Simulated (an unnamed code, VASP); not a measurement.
**MgO: VASP beside the unnamed code**

The input POSCAR:

```
MgO
1.0
    2.1022009521      2.1022009521      0.0000000000
   -2.1022009521      2.1022009521      0.0000000000
    0.0297296110      0.0297296110      4.2044019043
Mg O
2 2
Direct
    0.0000000000      0.0000000000      0.0000000000
    0.5000000000      0.5000000000      0.5000000000
    0.5000000000      0.5000000000      0.0000000000
    0.0000000000      0.0000000000      0.5000000000
```

Contents of INCAR.step1:

```
SYSTEM = MgO
PREC = Accurate
ENCUT = 920
ISMEAR = 0
SIGMA = 0.02
LREAL = .False.
LASPH = .True.
NELM = 120
NBANDS = 24
GGA = PE
ALGO = Normal
EDIFF = 1E-5
LWAVE = .True.
LCHARG = .False.
GGA_COMPAT = .False.
```

INCAR.step2

```
SYSTEM = MgO
PREC = Accurate
ENCUT = 920
EDIFF = 1E-6
ISMEAR = 0
SIGMA = 0.02
LREAL = .False.
LASPH = .True.
NELM = 120
ALGO = Normal
ISIF = 2
LWAVE = .False.
LCHARG = .True.
METAGGA = R2SCAN
LMIXTAU = .True.
LELF = .True.
LVHAR = .True.
NBANDS = 24
ISTART = 1
GGA_COMPAT = .False.
```

The input KPOINTS:

```
regular mesh
0
Gamma
  8 8 6
  0 0 0
```

Input for the unnamed code:

```yaml
crystal:
  lattice:
    - [2.1022009521, 2.1022009521, 0.0]
    - [-2.1022009521, 2.1022009521, 0.0]
    - [0.029729611, 0.029729611, 4.2044019043]
  atoms:
    - { symbol: Mg, position: [0.0, 0.0, 0.0] }
    - { symbol: Mg, position: [0.5, 0.5, 0.5] }
    - { symbol: O, position: [0.5, 0.5, 0.0] }
    - { symbol: O, position: [0.0, 0.0, 0.5] }
basis:
  ecutwfc: 500
kpoints:
  mp_grid: { grid: [8, 8, 6] }
  band_path: { path: [VBM, CBM], npoints: 2 }
hamiltonian:
  xc: r2scan
scf:
  occupations: { method: gaussian, width: 0.02 }
output:
  forces: true
  stress: true
  eigenvalues: true
checkpoint:
  read: start.run
  write: ck
  compress: false
  write_wavefunctions: false
  write_every: 100000
```

Alike in both runs: task single point; functional r2SCAN; k mesh 8 × 8 × 6; occupations gaussian, width 0.02 eV; no spin polarisation.

|  | VASP | unnamed code |
| --- | --- | --- |
| version | VASP 6.6.1 | unnamed code |
| potentials or method | VASP PAW PBE potentials, release 64 (Mg_sv, O) | scalar-relativistic, plane waves, PAW |
| plane-wave cutoff (eV) | 920 | 500 |
| valence electrons in the cell | 32 | 32 |

The unnamed code gave:

* gap on the k mesh at the Fermi level (eV): 5.64
* least direct gap on the mesh (eV): 5.64
* pressure (GPa): 0.0
* traceless stress, the component that is largest in VASP (GPa): -1.11

Question: What did VASP give for the same quantities?

Answer: gap on the k mesh at the Fermi level (eV): 5.66; least direct gap on the mesh (eV): 5.66; pressure (GPa): 0.7; traceless stress, the component that is largest in VASP (GPa): -1.13.

VASP's potentials were made for PBE, not for r2SCAN.

Time and hardware:

- unnamed code: 15 s of wall time on 1 thread of an Intel Xeon Platinum 8259CL (Skylake/Cascade Lake), started by `dft run input.yaml --threads 1 --pin off --max-ram 2560MiB --backend cpu --events-out ev --progress --plain --runs-dir out`.

Each run was timed once on a host shared with other jobs, which can slow it. A time includes anything else that the run computed. The unnamed code was a development build. These times show the scale of the cost.
